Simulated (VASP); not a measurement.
Be3Te2S, 6 atoms in the cell. The structure is tetragonal, space group P4/mmm (No. 123). The conventional cell has a = 5.250 Å, b = 5.250 Å, c = 4.210 Å, α = 90.00°, β = 90.00°, γ = 90.00°. Within 2.8 Å of Be (site symmetry 4/mmm) lie 2 S at 2.10 Å and 4 Te at 2.62 Å. Be (site symmetry 4/mmm) has 2 Be at 2.10 Å and 4 Te at 2.62 Å within 2.8 Å. Within 2.8 Å of Be (site symmetry 4/mmm) lie 2 Be at 2.10 Å. Within 3.5 Å of Te (site symmetry mmm) lie 8 Be at 2.62 to 3.36 Å and 4 S at 3.36 Å. Within 2.8 Å of S (site symmetry 4/mmm) lie 2 Be at 2.10 Å. The cell was generated, and may not be a known phase.

```yaml
Program: VASP 6.6.1
Task: single point
Functional: PBE
Potentials_or_basis: VASP PAW PBE potentials, release 64 (Be, Te, S)
Cutoff: 600 eV
k_mesh: 3 × 3 × 2
Occupations: gaussian, width 0.15 eV
Spin: no spin polarisation
Dipole_correction: no
Further_INCAR_settings: ALGO = Normal; EDIFF = 1e-06; NBANDS = 21
```

Potentials or basis: VASP PAW PBE potentials, release 64 (Be, Te, S).

Command:

```console
$ cat potpaw_PBE.64/Be/POTCAR potpaw_PBE.64/Te/POTCAR potpaw_PBE.64/S/POTCAR > POTCAR
$ mpirun -np 1 vasp_std > vasp.out
```

Hardware: 1 thread of AMD EPYC (Zen 3), with other jobs on the host.

**Question.** Estimate the wall time of this run.

**Answer.** It took 25 s on 1 thread of AMD EPYC (Zen 3) (shared host), peak memory 0.21 GiB. Counts: scf iterations 13, k points 6.
